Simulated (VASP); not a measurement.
Input of a VASP 6.6.1 run:

Contents of INCAR:

```
SYSTEM = YN
ALGO     = Normal         ! electronic algorithm
EDIFF    = 1E-6           ! SCF threshold, eV
ENCUT    = 600            ! plane-wave cutoff, eV
GGA      = PE             ! functional
GGA_COMPAT= .False.      
ISIF     = 2              ! what is computed and relaxed
ISMEAR   = 0              ! smearing method
LASPH    = .True.         ! aspherical terms in the spheres
LCHARG   = .False.        ! write CHGCAR
LREAL    = .False.        ! projectors in reciprocal space
LWAVE    = .False.        ! write WAVECAR
NBANDS   = 15             ! bands
NELM     = 120            ! most SCF steps
PREC     = Accurate       ! precision mode
SIGMA    = 0.1            ! smearing width, eV
```

The input KPOINTS:

```
k-points
0
Gamma
  9 9 9
  0 0 0
```

Contents of POSCAR:

```
YN
1.0
    0.0000000000      2.4385000000      2.4385000000
    2.4385000000      0.0000000000      2.4385000000
    2.4385000000      2.4385000000      0.0000000000
Y N
1 1
Direct
    0.0000000000      0.0000000000      0.0000000000
    0.5000000000      0.5000000000      0.5000000000
```

Potentials or basis: VASP PAW PBE potentials, release 64 (Y_sv, N).

Run with:

```console
$ cat potpaw_PBE.64/Y_sv/POTCAR potpaw_PBE.64/N/POTCAR > POTCAR
$ mpirun -np 1 vasp_std > vasp.out
```

(1) Estimate the pressure.

(2) What does it give for the band gap on the k mesh?

Answers

(1) 2.7 GPa.

(2) 0.24 eV (least direct gap 0.64 eV).

Caveat: an odd mesh through Γ misses points on the zone boundary, where band edges can lie.

Run time: the PBE single point behind this (2 atoms in its input) took 13 s on one MPI rank of AMD EPYC 9R45 (Zen 5). The host was shared with other jobs, which can slow a run.
